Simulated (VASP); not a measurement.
# Sr in VASP: further runs

Runs on Sr. Level: PBEsol. Tasks: single point.

All numbers are computed with VASP 6.6.1; they aren't measurements. Logs are shortened: lines on timing, memory, paths and dates and some standing lists are left out, and cuts for length are marked.

### Step 1. The cell of the first run

It takes space group Im-3m (No. 229, cubic). The conventional cell has a = 5.238 Å, b = 5.238 Å, c = 5.238 Å, α = 90.00°, β = 90.00°, γ = 90.00°.

This isn't the form of Sr at room conditions, which is fcc.

### Step 2. Single point, PBEsol (strain +0.080 along x and y, +0.080 along z)

Contents of INCAR:

```
ALGO = Normal
EDIFF = 1E-6
ENCUT = 500
GGA = PS
GGA_COMPAT = F
ISIF = 2
ISMEAR = 0
LASPH = T
LCHARG = T
LELF = T
LREAL = F
LVHAR = T
LWAVE = F
NBANDS = 11
NELM = 120
PREC = Accurate
SIGMA = 0.15
```

Contents of KPOINTS:

```
k-points
0
Gamma
  14 14 14
```

Contents of POSCAR:

```
Sr
1.0
   -2.6190000000      2.6190000000      2.6190000000
    2.6190000000     -2.6190000000      2.6190000000
    2.6190000000      2.6190000000     -2.6190000000
Sr
1
Direct
    0.0000000000      0.0000000000      0.0000000000
```

Potentials or basis: VASP PAW PBE potentials, release 64 (Sr_sv).

Started as:

```
cat potpaw_PBE.64/Sr_sv/POTCAR > POTCAR
mpirun -np 1 vasp_std > vasp.out
```

OUTCAR:

```text
EDIFF = 1E-6
   ENCUT = 500
   GGA = PS
   ISIF = 2
   ISMEAR = 0
   LASPH = T
   LREAL = F
   NELM = 120
   PREC = Accurate

 ion  position               nearest neighbor table
   1  0.000  0.000  0.000-

  LATTYP: Found a body centered cubic cell.
 ALAT       =     5.2380000000

  Lattice vectors:

 A1 = (  -2.6190000000,   2.6190000000,   2.6190000000)
 A2 = (   2.6190000000,  -2.6190000000,   2.6190000000)
 A3 = (   2.6190000000,   2.6190000000,  -2.6190000000)

Analysis of symmetry for initial positions (statically):
=====================================================================
 Subroutine PRICEL returns:
 Original cell was already a primitive cell.

 Routine SETGRP: Setting up the symmetry group for a
 body centered cubic supercell.

 Subroutine GETGRP returns: Found 48 space group operations
 (whereof 48 operations were pure point group operations)
 out of a pool of 48 trial point group operations.

The static configuration has the point symmetry O_h .

Analysis of symmetry for dynamics (positions and initial velocities):
=====================================================================
 Subroutine PRICEL returns:
 Original cell was already a primitive cell.

 Routine SETGRP: Setting up the symmetry group for a
 body centered cubic supercell.

 Subroutine GETGRP returns: Found 48 space group operations
 (whereof 48 operations were pure point group operations)
 out of a pool of 48 trial point group operations.

The dynamic configuration has the point symmetry O_h .

 Subroutine INISYM returns: Found 48 space group operations
 (whereof 48 operations are pure point group operations),
 and found     1 'primitive' translations

----------------------------------------------------------------------------------------

                                     Primitive cell

  volume of cell :      71.8566

  direct lattice vectors                    reciprocal lattice vectors
    -2.619000000  2.619000000  2.619000000     0.000000000  0.190912562  0.190912562
     2.619000000 -2.619000000  2.619000000     0.190912562  0.000000000  0.190912562
     2.619000000  2.619000000 -2.619000000     0.190912562  0.190912562  0.000000000

  length of vectors
     4.536241065  4.536241065  4.536241065     0.269991134  0.269991134  0.269991134

  position of ions in fractional coordinates (direct lattice)
     0.000000000  0.000000000  0.000000000

  ion indices of the primitive-cell ions
   primitive index   ion index
                 1           1

----------------------------------------------------------------------------------------

 KPOINTS: k-points

Automatic generation of k-mesh.
 Grid dimensions read from file:
 generate k-points for:   14   14   14

 Generating k-lattice:

  Cartesian coordinates                     Fractional coordinates (reciprocal lattice)
     0.000000000  0.013636612  0.013636612     0.071428571  0.000000000  0.000000000
     0.013636612  0.000000000  0.013636612     0.000000000  0.071428571  0.000000000
     0.013636612  0.013636612  0.000000000     0.000000000  0.000000000  0.071428571

  Length of vectors
     0.019285081  0.019285081  0.019285081

  Shift w.r.t. Gamma in fractional coordinates (k-lattice)
     0.000000000  0.000000000  0.000000000

 Subroutine IBZKPT returns following result:
 ===========================================

 Found    104 irreducible k-points:

 Following reciprocal coordinates:
            Coordinates               Weight
  0.000000  0.000000  0.000000      1.000000
  0.071429  0.000000  0.000000     12.000000
  0.142857  0.000000  0.000000     12.000000
  0.214286  0.000000  0.000000     12.000000
  0.285714  0.000000  0.000000     12.000000
  0.357143  0.000000  0.000000     12.000000
[... 16 lines left out ...]
  0.285714  0.285714  0.000000     24.000000
  0.357143  0.285714 -0.000000     24.000000
 [... further k-points ...]
   k-points           NKPTS =    104   k-points in BZ     NKDIM =    104   number of bands    NBANDS=     11
   number of dos      NEDOS =    301   number of ions     NIONS =      1
   total plane-waves  NPLWV =  46656
   dimension x,y,z NGX =    36 NGY =   36 NGZ =   36
   dimension x,y,z NGXF=    72 NGYF=   72 NGZF=   72
   ions per type =               1
   NGX,Y,Z   is equivalent  to a cutoff of  13.19, 13.19, 13.19 a.u.
   NGXF,Y,Z  is equivalent  to a cutoff of  26.39, 26.39, 26.39 a.u.
 SYSTEM =  unknown system
   PREC   = accura    normal or accurate (medium, high low for compatibility)
   ISTART =      0    job   : 0-new  1-cont  2-samecut
   ICHARG =      2    charge: 1-file 2-atom 10-const
   ISPIN  =      1    spin polarized calculation?
   LNONCOLLINEAR =      F non collinear calculations
   LSORBIT =      F    spin-orbit coupling
   LASPH  =      T    aspherical Exc in radial PAW
   ENCUT  =  500.0 eV  36.75 Ry    6.06 a.u.   8.27  8.27  8.27*2*pi/ulx,y,z
   NELM   =    120;   NELMIN=  2; NELMDL= -5     # of ELM steps
   EDIFF  = 0.1E-05   stopping-criterion for ELM
   LREAL  =      F    real-space projection
   EDIFFG = 0.1E-04   stopping-criterion for IOM
   NSW    =      0    number of steps for IOM
   IBRION =     -1    ionic relax: 0-MD 1-quasi-New 2-CG
   NFREE  =      0    steps in history (QN), initial steepest desc. (CG)
   ISIF   =      2    stress and relaxation
   ISYM   =      2    0-nonsym 1-usesym 2-fastsym
   POTIM  = 0.5000    time-step for ionic-motion
   TEBEG  =    0.0;   TEEND  =   0.0 temperature during run
   PSTRESS=    0.0 pullay stress
   NELECT =      10.0000    total number of electrons
   NUPDOWN=      -1.0000    fix difference up-down
   EMIN   =  10.00;   EMAX   =-10.00  energy-range for DOS
   EFERMI =   0.00;   METHOD = LEGACY
   ISMEAR =     0;   SIGMA  =   0.15  broadening in eV -4-tet -1-fermi 0-gaus
   EFERMI_NEDOS =   21; number of points for ismear=-14 and -15
   IALGO  =     38    algorithm
   IMIX   =      4    mixing-type and parameters
     AMIX     =   0.40;   BMIX     =  1.00
     AMIX_MAG =   1.60;   BMIX_MAG =  1.00
  volume/ion in A,a.u.               =      71.86       484.91
  Fermi-wavevector in a.u.,A,eV,Ry     =   0.848371  1.603189  9.792575  0.719734
  Thomas-Fermi vector in A             =   1.964024
   LORBIT       =      0    0 simple, 1 ext, 2 COOP (PROOUT), +10 PAW based schemes
   GGA     = PS    functional components
   LHFCALC =     F    Hartree Fock is set to
   AEXX    =    0.0000 exact exchange contribution
   IVDW    =     0    specifies the selected vdW correction
   LEPSILON=     F    determine dielectric tensor
   LRPA    =     F    only Hartree local field effects (RPA)
 non-spin polarized calculation
 Gauss-broadening in eV      SIGMA  =   0.15
  energy-cutoff  :      500.00
  volume of cell :       71.86
 maximum number of plane-waves:      1878
 NGX is ok and might be reduce to    36

 number of electron      10.0000000 magnetization

 Free energy of the ion-electron system (eV)
  ---------------------------------------------------
  ext. energy  EPLUGINS =         0.00000000
  ---------------------------------------------------
  free energy    TOTEN  =        -1.65167607 eV

  energy without entropy =       -1.63339366  energy(sigma->0) =       -1.64253486

 E-fermi :   0.7056     XC(G=0):  -6.6530

 val. band max:        0.6994146183   @ k =   0.4286   0.1429   0.0000
 cond. band min:       0.7162936264   @ k =   0.5000   0.5000   0.2143
 fundamental gap:      0.0168790081
 Fermi energy:         0.7055980199

 k-point     1 :       0.0000    0.0000    0.0000
  band No.  band energies     occupation
      1     -36.4124      2.00000
      2     -18.3322      2.00000
      3     -18.3322      2.00000
      4     -18.3322      2.00000
      5      -2.5406      2.00000
      6       2.7256      0.00000
      7       2.7256      0.00000
      8       2.7256      0.00000
      9       3.7735      0.00000
     10       3.7735      0.00000
     11       7.8437      0.00000

 k-point     2 :       0.0714    0.0000    0.0000
  band No.  band energies     occupation
      1     -36.4122      2.00000
      2     -18.3359      2.00000
      3     -18.3335      2.00000
      4     -18.3322      2.00000
      5      -2.4723      2.00000
      6       2.6689      0.00000
      7       2.6863      0.00000
      8       2.7870      0.00000
      9       3.6909      0.00000
     10       3.7716      0.00000
     11       7.9019      0.00000

 k-point     3 :       0.1429    0.0000    0.0000
  band No.  band energies     occupation
      1     -36.4116      2.00000
      2     -18.3462      2.00000
      3     -18.3371      2.00000
      4     -18.3321      2.00000
      5      -2.2704      2.00000
      6       2.5209      0.00000
      7       2.5216      0.00000
      8       2.9697      0.00000
      9       3.5650      0.00000
     10       3.7739      0.00000
     11       7.9294      0.00000

 k-point     4 :       0.2143    0.0000    0.0000
  band No.  band energies     occupation
      1     -36.4108      2.00000
      2     -18.3610      2.00000
      3     -18.3423      2.00000
      4     -18.3320      2.00000
      5      -1.9447      2.00000
      6       2.1975      0.00000
      7       2.3300      0.00000
      8       3.2682      0.00000
      9       3.5445      0.00000
     10       3.7976      0.00000
     11       7.1890      0.00000
[... 239 lines left out ...]
 k-point    22 :       0.3571    0.2143    0.0000
  band No.  band energies     occupation
      1     -36.4080      2.00000
      2     -18.3952      2.00000
      3     -18.3679      2.00000
      4     -18.3398      2.00000
      5       0.1537      2.00000
      6       0.8407      0.20291
      7       1.5122      0.00000
      8       3.4450      0.00000
      9       3.9705      0.00000
     10       4.2954      0.00000
     11       5.1641      0.00000

 k-point    23 :       0.2857    0.2857    0.0000
  band No.  band energies     occupation
      1     -36.4080      2.00000
      2     -18.3912      2.00000
      3     -18.3719      2.00000
      4     -18.3409      2.00000
      5       0.1739      2.00000
      6       1.0503      0.00115
      7       1.2994      0.00000
      8       3.6223      0.00000
      9       3.7209      0.00000
     10       4.2237      0.00000
     11       5.2061      0.00000

 k-point    24 :       0.3571    0.2857   -0.0000
  band No.  band energies     occupation
      1     -36.4078      2.00000
      2     -18.3884      2.00000
      3     -18.3773      2.00000
      4     -18.3413      2.00000
      5       0.6027      1.66806
      6       0.8007      0.36973
      7       1.1423      0.00004
      8       3.5572      0.00000
      9       3.9192      0.00000
     10       3.9457      0.00000
     11       5.4491      0.00000

 [... further k-points ...]

------------------------ aborting loop because EDIFF is reached ----------------------------------------

  FORCE on cell =-STRESS in cart. coord.  units (eV):
  Direction    XX          YY          ZZ          XY          YZ          ZX
  --------------------------------------------------------------------------------------
  -------------------------------------------------------------------------------------
  Total       -1.0404057     -1.0404057     -1.0404057      0.0000000      0.0000000     -0.0000000
  in kB      -23.1978001    -23.1978001    -23.1978001      0.0000000      0.0000000     -0.0000000
  external PRESSURE =     -23.1978001 kB  Pullay stress =       0.0000000 kB

 VOLUME and BASIS-vectors are now :
 -----------------------------------------------------------------------------
  energy-cutoff  :      500.00
  volume of cell :       71.86
      direct lattice vectors                 reciprocal lattice vectors
    -2.619000000  2.619000000  2.619000000     0.000000000  0.190912562  0.190912562
     2.619000000 -2.619000000  2.619000000     0.190912562  0.000000000  0.190912562
     2.619000000  2.619000000 -2.619000000     0.190912562  0.190912562  0.000000000

 POSITION                                       TOTAL-FORCE (eV/Angst)
 -----------------------------------------------------------------------------------
      0.00000      0.00000      0.00000         0.000000     -0.000000      0.000000
 -----------------------------------------------------------------------------------
    total drift:                               -0.000000      0.000000      0.000000

  FREE ENERGIE OF THE ION-ELECTRON SYSTEM (eV)
  ---------------------------------------------------
  free  energy   TOTEN  =        -1.6516760672 eV

  energy  without entropy=       -1.6333936606  energy(sigma->0) =       -1.64253486
```

Run time: 61 s. Hardware: 1 thread of Intel Xeon (Emerald Rapids), shared host; peak memory 0.24 GiB.

What came out:

- Free energy: -1.6517 eV
- Pressure: -2.3 GPa
- Band gap on the k mesh: zero (bands 5 and 6 overlap by 0.23 eV)

Caveat: the cell differs from its parent crystal (strain +0.080 along x and y, +0.080 along z); the PAW data sets were made with another functional, which shifts forces and pressure a little.

(Continued in part 2 of 2.)

The gap in the log of VASP goes by the Fermi energy; the results here count the filled bands.